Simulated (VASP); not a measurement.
# Na (P6_3/mmc) in VASP: relaxation of cell and atoms with PBEsol

Aim: the relaxation of cell and atoms of Na with PBEsol.

Program: VASP 6.6.1. These are calculated values, not measurements. Logs are shortened: lines on timing, memory, paths and dates and some standing lists are left out, and cuts for length are marked.

### Step 1. The cell of the first run

Symmetry: P6_3/mmc, No. 194, hexagonal system. The conventional cell has a = 4.856 Å, b = 4.856 Å, c = 6.895 Å, α = 90.00°, β = 90.00°, γ = 120.00°. Na (site symmetry -3m) has 8 Na at 3.29 to 3.45 Å within 4.3 Å. Within 4.5 Å of Na (site symmetry -6m2) lie 12 Na at 3.29 to 4.44 Å.

This isn't the form of Na at room conditions, which is bcc.

### Step 2. Relaxation of cell and atoms, PBEsol, target pressure 0.29 GPa, at which the enthalpy is minimised

Input file INCAR:

```
ALGO = Normal ; EDIFF = 1E-6
EDIFFG = -0.005 ; ENCUT = 600
GGA = PS ; IBRION = 2
ISIF = 3 ; ISMEAR = -1
LASPH = T ; LCHARG = F
LREAL = F ; LWAVE = F
NELM = 60 ; NSW = 60
PREC = Accurate ; PSTRESS = 2.9
SIGMA = 0.1
```

Input file KPOINTS:

```
k-points
0
Gamma
  8 8 5
```

Input file POSCAR:

```
Na
1.0
    4.8555241265      0.0000000000      0.0000000000
   -2.4277620633      4.2050072423      0.0000000000
    0.0000000000      0.0000000000      6.8948442597
Na
4
Direct
    0.0000000000      0.0000000000      0.0000000000
    0.0000000000      0.0000000000      0.5000000000
    0.3333333333      0.6666666667      0.2500000000
    0.6666666667      0.3333333333      0.7500000000
```

Potentials or basis: VASP PAW PBE potentials, release 64 (Na_pv).

On the command line:

```sh
$ cat potpaw_PBE.64/Na_pv/POTCAR > POTCAR
$ mpirun -np 1 vasp_std > vasp.out
```

OUTCAR:

```text
EDIFF = 1E-6
   EDIFFG = -0.005
   ENCUT = 600
   GGA = PS
   IBRION = 2
   ISIF = 3
   ISMEAR = -1
   LASPH = T
   LREAL = F
   NELM = 60
   NSW = 60
   PREC = Accurate
   PSTRESS = 2.9

 ion  position               nearest neighbor table
   1  0.000  0.000  0.000-
   2  0.000  0.000  0.500-
   3  0.333  0.667  0.250-
   4  0.667  0.333  0.750-

  LATTYP: Found a hexagonal cell.
 ALAT       =     4.8555241265
 C/A-ratio  =     1.4200000000

  Lattice vectors:

 A1 = (   4.8555241265,   0.0000000000,   0.0000000000)
 A2 = (  -2.4277620633,   4.2050072423,   0.0000000000)
 A3 = (   0.0000000000,   0.0000000000,   6.8948442597)

Analysis of symmetry for initial positions (statically):
=====================================================================
 Subroutine PRICEL returns:
 Original cell was already a primitive cell.

 Routine SETGRP: Setting up the symmetry group for a
 hexagonal supercell.

 Subroutine GETGRP returns: Found 24 space group operations
 (whereof 12 operations were pure point group operations)
 out of a pool of 24 trial point group operations.

The static configuration has the point symmetry D_3d.
 The point group associated with its full space group is D_6h.

Analysis of symmetry for dynamics (positions and initial velocities):
=====================================================================
 Subroutine PRICEL returns:
 Original cell was already a primitive cell.

 Routine SETGRP: Setting up the symmetry group for a
 hexagonal supercell.

 Subroutine GETGRP returns: Found 24 space group operations
 (whereof 12 operations were pure point group operations)
 out of a pool of 24 trial point group operations.

The dynamic configuration has the point symmetry D_3d.
 The point group associated with its full space group is D_6h.

 Subroutine INISYM returns: Found 24 space group operations
 (whereof 12 operations are pure point group operations),
 and found     1 'primitive' translations

----------------------------------------------------------------------------------------

                                     Primitive cell

  volume of cell :     140.7756

  direct lattice vectors                    reciprocal lattice vectors
     4.855524126  0.000000000  0.000000000     0.205950990  0.118905859  0.000000000
    -2.427762063  4.205007242  0.000000000     0.000000000  0.237811719  0.000000000
     0.000000000  0.000000000  6.894844260     0.000000000  0.000000000  0.145035908

  length of vectors
     4.855524126  4.855524127  6.894844260     0.237811719  0.237811719  0.145035908

  position of ions in fractional coordinates (direct lattice)
     0.000000000  0.000000000  0.000000000
     0.000000000  0.000000000  0.500000000
     0.333333333  0.666666667  0.250000000
     0.666666667  0.333333333  0.750000000

  ion indices of the primitive-cell ions
   primitive index   ion index
                 1           1
                 2           2
                 3           3
                 4           4

----------------------------------------------------------------------------------------

 KPOINTS: k-points

Automatic generation of k-mesh.
 Grid dimensions read from file:
 generate k-points for:    8    8    5

 Generating k-lattice:

  Cartesian coordinates                     Fractional coordinates (reciprocal lattice)
     0.025743874  0.014863232  0.000000000     0.125000000  0.000000000  0.000000000
     0.000000000  0.029726465  0.000000000     0.000000000  0.125000000  0.000000000
     0.000000000  0.000000000  0.029007182     0.000000000  0.000000000  0.200000000

  Length of vectors
     0.029726465  0.029726465  0.029007182

  Shift w.r.t. Gamma in fractional coordinates (k-lattice)
     0.000000000  0.000000000  0.000000000

 Subroutine IBZKPT returns following result:
 ===========================================

 Found     30 irreducible k-points:

 Following reciprocal coordinates:
            Coordinates               Weight
  0.000000  0.000000  0.000000      1.000000
  0.125000  0.000000  0.000000      6.000000
  0.250000  0.000000  0.000000      6.000000
  0.375000  0.000000  0.000000      6.000000
  0.500000  0.000000  0.000000      3.000000
  0.125000  0.125000  0.000000      6.000000
[... 16 lines left out ...]
  0.250000  0.000000  0.400000     12.000000
  0.375000  0.000000  0.400000     12.000000
 [... further k-points ...]
   k-points           NKPTS =     30   k-points in BZ     NKDIM =     30   number of bands    NBANDS=     18
   number of dos      NEDOS =    301   number of ions     NIONS =      4
   total plane-waves  NPLWV =  89600
   dimension x,y,z NGX =    40 NGY =   40 NGZ =   56
   dimension x,y,z NGXF=    80 NGYF=   80 NGZF=  112
   ions per type =               4
   NGX,Y,Z   is equivalent  to a cutoff of  13.70, 13.70, 13.50 a.u.
   NGXF,Y,Z  is equivalent  to a cutoff of  27.39, 27.39, 27.01 a.u.
 SYSTEM =  unknown system
   PREC   = accura    normal or accurate (medium, high low for compatibility)
   ISTART =      0    job   : 0-new  1-cont  2-samecut
   ICHARG =      2    charge: 1-file 2-atom 10-const
   ISPIN  =      1    spin polarized calculation?
   LNONCOLLINEAR =      F non collinear calculations
   LSORBIT =      F    spin-orbit coupling
   LASPH  =      T    aspherical Exc in radial PAW
   ENCUT  =  600.0 eV  44.10 Ry    6.64 a.u.   9.70  9.70 13.77*2*pi/ulx,y,z
   NELM   =     60;   NELMIN=  2; NELMDL= -5     # of ELM steps
   EDIFF  = 0.1E-05   stopping-criterion for ELM
   LREAL  =      F    real-space projection
   EDIFFG = -.5E-02   stopping-criterion for IOM
   NSW    =     60    number of steps for IOM
   IBRION =      2    ionic relax: 0-MD 1-quasi-New 2-CG
   NFREE  =      1    steps in history (QN), initial steepest desc. (CG)
   ISIF   =      3    stress and relaxation
   ISYM   =      2    0-nonsym 1-usesym 2-fastsym
   POTIM  = 0.5000    time-step for ionic-motion
   TEBEG  =    0.0;   TEEND  =   0.0 temperature during run
   PSTRESS=    2.9 pullay stress
   NELECT =      28.0000    total number of electrons
   NUPDOWN=      -1.0000    fix difference up-down
   EMIN   =  10.00;   EMAX   =-10.00  energy-range for DOS
   EFERMI =   0.00;   METHOD = LEGACY
   ISMEAR =    -1;   SIGMA  =   0.10  broadening in eV -4-tet -1-fermi 0-gaus
   EFERMI_NEDOS =   21; number of points for ismear=-14 and -15
   IALGO  =     38    algorithm
   IMIX   =      4    mixing-type and parameters
     AMIX     =   0.40;   BMIX     =  1.00
     AMIX_MAG =   1.60;   BMIX_MAG =  1.00
  volume/ion in A,a.u.               =      35.19       237.50
  Fermi-wavevector in a.u.,A,eV,Ry     =   0.955620  1.805859 12.424961  0.913209
  Thomas-Fermi vector in A             =   2.084474
   LORBIT       =      0    0 simple, 1 ext, 2 COOP (PROOUT), +10 PAW based schemes
   GGA     = PS    functional components
   LHFCALC =     F    Hartree Fock is set to
   AEXX    =    0.0000 exact exchange contribution
   IVDW    =     0    specifies the selected vdW correction
   LEPSILON=     F    determine dielectric tensor
   LRPA    =     F    only Hartree local field effects (RPA)
 conjugate gradient relaxation of ions
 non-spin polarized calculation
  energy-cutoff  :      600.00
  volume of cell :      140.78
 maximum number of plane-waves:      4755
 NGX is ok and might be reduce to    40

--------------------------------------- Ionic step        1  -------------------------------------------

 number of electron      28.0000003 magnetization

 Free energy of the ion-electron system (eV)
  ---------------------------------------------------
  ext. energy  EPLUGINS =         0.00000000
  ---------------------------------------------------
  free energy    TOTEN  =        -4.99572509 eV

  energy without entropy =       -4.94101480  energy(sigma->0) =       -4.96836994

------------------------ aborting loop because EDIFF is reached ----------------------------------------

  FORCE on cell =-STRESS in cart. coord.  units (eV):
  Direction    XX          YY          ZZ          XY          YZ          ZX
  --------------------------------------------------------------------------------------
  -------------------------------------------------------------------------------------
  Total        0.8926540      0.8926540      1.4457975     -0.0000000     -0.0000000      0.0000000
  in kB       10.1593620     10.1593620     16.4547290     -0.0000000     -0.0000000      0.0000000
  external PRESSURE =       9.3578176 kB  Pullay stress =       2.9000000 kB
[... 99 lines left out ...]
  FREE ENERGIE OF THE ION-ELECTRON SYSTEM (eV)
  ---------------------------------------------------
  free  energy   TOTEN  =        -5.0802066673 eV

  energy  without entropy=       -5.0203348971  energy(sigma->0) =       -5.05027078

  enthalpy is  TOTEN    =        -4.7941183866 eV   P V=        0.2860882807

[... ionic steps 4 to 18 ...]

--------------------------------------- Ionic step       19  -------------------------------------------

 number of electron      28.0000196 magnetization

------------------------ aborting loop because EDIFF is reached ----------------------------------------

  FORCE on cell =-STRESS in cart. coord.  units (eV):
  Direction    XX          YY          ZZ          XY          YZ          ZX
  --------------------------------------------------------------------------------------
  -------------------------------------------------------------------------------------
  Total        0.2886908      0.2886908      0.3349111     -0.0000000      0.0000000      0.0000000
  in kB        3.4242609      3.4242609      3.9724958     -0.0000000      0.0000000      0.0000000
  external PRESSURE =       0.7070059 kB  Pullay stress =       2.9000000 kB
[... 65 lines left out ...]
  enthalpy is  TOTEN    =        -5.2938031616 eV   P V=        0.2454998414

--------------------------------------- Ionic step       21  -------------------------------------------

 number of electron      28.0000203 magnetization

 Free energy of the ion-electron system (eV)
  ---------------------------------------------------
  ext. energy  EPLUGINS =         0.00000000
  ---------------------------------------------------
  free energy    TOTEN  =        -5.53948933 eV

  energy without entropy =       -5.48521068  energy(sigma->0) =       -5.51235001

 E-fermi :   0.5327     XC(G=0):  -6.7385

 val. band max:        0.4411010207   @ k =   0.3750   0.1250   0.4000
 cond. band min:       0.5514633041   @ k =   0.2500   0.2500   0.2000
 fundamental gap:      0.1103622834
 Fermi energy:         0.5327185378

 k-point     1 :       0.0000    0.0000    0.0000
  band No.  band energies     occupation
      1     -24.2148      2.00000
      2     -24.1895      2.00000
      3     -24.1872      2.00000
      4     -24.1708      2.00000
      5     -24.1708      2.00000
      6     -24.1657      2.00000
[... 10 lines left out ...]
     17       2.1931      0.00000
     18       7.4521      0.00000
[... 466 lines left out ...]
      2     -24.2026      2.00000
      3     -24.1986      2.00000
      4     -24.1941      2.00000
      5     -24.1806      2.00000
      6     -24.1776      2.00000
[... 10 lines left out ...]
     17       2.8811      0.00000
     18       3.0774      0.00000

 [... further k-points ...]

------------------------ aborting loop because EDIFF is reached ----------------------------------------

  FORCE on cell =-STRESS in cart. coord.  units (eV):
  Direction    XX          YY          ZZ          XY          YZ          ZX
  --------------------------------------------------------------------------------------
  -------------------------------------------------------------------------------------
  Total        0.2497333      0.2497333      0.2614853     -0.0000000      0.0000000      0.0000000
  in kB        2.9479016      2.9479016      3.0866250     -0.0000000      0.0000000      0.0000000
  external PRESSURE =       0.0941427 kB  Pullay stress =       2.9000000 kB
[... 19 lines left out ...]
  FREE ENERGIE OF THE ION-ELECTRON SYSTEM (eV)
  ---------------------------------------------------
  free  energy   TOTEN  =        -5.5394893333 eV

  energy  without entropy=       -5.4852106806  energy(sigma->0) =       -5.51235001

  enthalpy is  TOTEN    =        -5.2938140878 eV   P V=        0.2456752455

 reached required accuracy - stopping structural energy minimisation
```

Run time: 13 min. Hardware: 1 thread of Intel Xeon (Emerald Rapids), shared host; peak memory 0.32 GiB.

What came out:

* Free energy: -5.5395 eV
* Relaxed volume: 33.93 Å³/atom
* Relaxed cell: a = 3.745 Å, b = 3.745 Å, c = 11.178 Å, α = 90.00°, β = 90.00°, γ = 120.00°
* Space group after relaxing (to 0.1 Å): P6_3/mmc (No. 194)
* Energy change on relaxing (the run minimises the enthalpy): -135.9 meV/atom
* Ionic steps: 21
* Pressure after relaxing: 0.3 GPa
* Band gap on the k mesh: zero (bands 14 and 15 overlap by 3.16 eV)

Step by step:
| step | energy change (eV) | largest force (eV/Å) | pressure (GPa) | volume (Å³) |
| --- | --- | --- | --- | --- |
| 1 | 0.0000 | 0.0000 | 1.23 | 140.78 |
| 2 | -0.0310 | 0.0000 | 0.95 | 145.00 |
| 3 | -0.0845 | 0.0000 | 0.27 | 158.06 |
| 4 | -0.0861 | 0.0000 | 0.22 | 158.89 |
| 5 | -0.0881 | 0.0000 | 0.21 | 158.74 |
| 6 | -0.0945 | 0.0000 | 0.22 | 158.22 |
| 7 | -0.1078 | 0.0000 | 0.22 | 156.99 |
| 8 | -0.1317 | 0.0000 | 0.26 | 153.77 |
| 9 | -0.2515 | 0.0000 | 0.46 | 144.66 |
| 10 | -0.4170 | 0.0000 | 2.15 | 118.13 |
| 11 | -0.4612 | 0.0000 | 1.61 | 124.11 |
| 12 | -0.4405 | 0.0000 | 1.98 | 120.06 |
| 13 | -0.4872 | 0.0000 | 1.47 | 124.47 |
| 14 | -0.5374 | 0.0000 | 0.07 | 136.09 |
| 15 | -0.5351 | 0.0000 | 0.31 | 133.72 |
| 16 | -0.5345 | 0.0000 | 0.36 | 133.43 |
| 17 | -0.5377 | 0.0000 | 0.36 | 133.88 |
| 18 | -0.5426 | 0.0000 | 0.35 | 135.22 |
| 19 | -0.5424 | 0.0000 | 0.36 | 135.08 |
| 20 | -0.5436 | 0.0000 | 0.31 | 135.63 |
| 21 | -0.5438 | 0.0000 | 0.30 | 135.73 |

Final structure:
```yaml
crystal:
  lattice:
    - [3.74454, 0.00000, 0.00000]
    - [-1.87227, 3.24287, 0.00000]
    - [0.00000, 0.00000, 11.17755]
  atoms:
    - { symbol: Na, position: [0.00000, 0.00000, 0.00000] }
    - { symbol: Na, position: [0.00000, 0.00000, 0.50000] }
    - { symbol: Na, position: [0.33333, 0.66667, 0.25000] }
    - { symbol: Na, position: [0.66667, 0.33333, 0.75000] }
```

Caveat: the cell is relaxed towards a set pressure, so the run minimises the enthalpy, not the energy; a cell axis changed by over 15 % at a fixed basis, so the end point is rough; the PAW data sets were made with another functional, which shifts forces and pressure a little.

The gap in the log of VASP goes by the Fermi energy; the results here count the filled bands.